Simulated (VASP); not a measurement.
**P: relaxation of cell and atoms with PBEsol**

P:

```
P
1.0
     1.67668   -5.10279    0.00000
     1.67668    5.10279    0.00000
     0.00000    0.00000    4.11505
P
4
Cartesian
  1.6767 4.0172 3.8274
  1.6767 -1.0856 2.3452
  1.6767 -4.0172 0.2877
  1.6767 1.0856 1.7698
```

```json
{
  "Program": "VASP 6.6.1",
  "Task": "relaxation of cell and atoms",
  "Functional": "PBEsol",
  "Potentials or basis": "VASP PAW PBE potentials, release 64 (P)",
  "Cutoff": "500 eV",
  "k mesh": "14 × 14 × 10",
  "Occupations": "gaussian, width 0.1 eV",
  "Spin": "no spin polarisation",
  "Dipole correction": "no",
  "Further INCAR settings": "ALGO = Normal; EDIFF = 1e-07; IBRION = 2; EDIFFG = -0.005; NSW = 100; ISIF = 3"
}
```

```
Relaxed volume                        : 18.00 Å³/atom
Relaxed cell                          : a = 5.413 Å, b = 5.413 Å, c = 4.217 Å, α = 90.00°, β = 90.00°, γ = 144.36°
Space group after relaxing (to 0.1 Å) : Cmce (No. 64)
Energy gained by relaxing             : 1.5 meV/atom
Ionic steps                           : 10
Pressure after relaxing               : 0.0 GPa
Band gap on the k mesh                : zero (bands 10 and 11 overlap by 0.26 eV)
```

Forces on the atoms (eV/Å):
```
P    0.000  0.003  0.000
P    0.000  0.003  0.000
P    0.000 -0.003  0.000
P    0.000 -0.003  0.000
```

Step by step:
| step | energy change (eV) | largest force (eV/Å) | pressure (GPa) | volume (Å³) |
| --- | --- | --- | --- | --- |
| 1 | 0.0000 | 0.0477 | -0.16 | 70.41 |
| 2 | -0.0016 | 0.0296 | 0.30 | 70.23 |
| 3 | -0.0016 | 0.0343 | 0.36 | 70.21 |
| 4 | -0.0030 | 0.0436 | 0.20 | 70.50 |
| 5 | -0.0034 | 0.0853 | 0.04 | 70.80 |
| 6 | -0.0046 | 0.0646 | 0.09 | 71.06 |
| 7 | -0.0057 | 0.0440 | 0.18 | 71.57 |
| 8 | -0.0058 | 0.0465 | 0.21 | 71.70 |
| 9 | -0.0059 | 0.0392 | -0.14 | 72.20 |
| 10 | -0.0061 | 0.0026 | 0.01 | 71.98 |

Final structure:
```
CELL_PARAMETERS angstrom
1.65646 -5.15287 0.00000
1.65646 5.15287 0.00000
0.00000 0.00000 4.21667
ATOMIC_POSITIONS crystal
P 0.10488 0.89512 0.92612
P 0.60488 0.39512 0.57388
P 0.89512 0.10488 0.07388
P 0.39512 0.60488 0.42612
```

Levels at points of the mesh, in eV from the Fermi level:
```
           k point  band 6  band 7  band 8  band 9  band 10  band 11  band 12  band 13  band 14
(0.00, 0.00, 0.00)   -4.32   -4.02   -2.89   -2.56    -1.34     0.92     1.19     1.92     3.38
(0.50, 0.00, 0.00)   -5.07   -3.24   -3.24   -2.66    -2.66     0.81     0.81     1.02     1.02
(0.50, 0.50, 0.00)   -5.27   -4.27   -2.12   -1.80    -0.36     0.51     0.60     2.44     3.12
(0.00, 0.00, 0.50)   -5.07   -3.04   -3.04   -0.94    -0.94     1.50     1.50     2.35     2.35
(0.50, 0.00, 0.50)   -5.83   -5.72   -5.72   -2.06    -2.06     1.58     1.58     4.55     4.55
(0.50, 0.50, 0.50)   -3.12   -2.47   -2.47   -1.31    -1.31     1.33     1.33     2.67     2.67
```

Wall time 35 min on 1 thread of AMD EPYC 9755 128-Core Processor (shared host), peak memory 0.34 GiB.

Caveat: the PAW data sets were made with another functional, which shifts forces and pressure a little. Zero-point motion and thermal expansion aren't in these numbers.
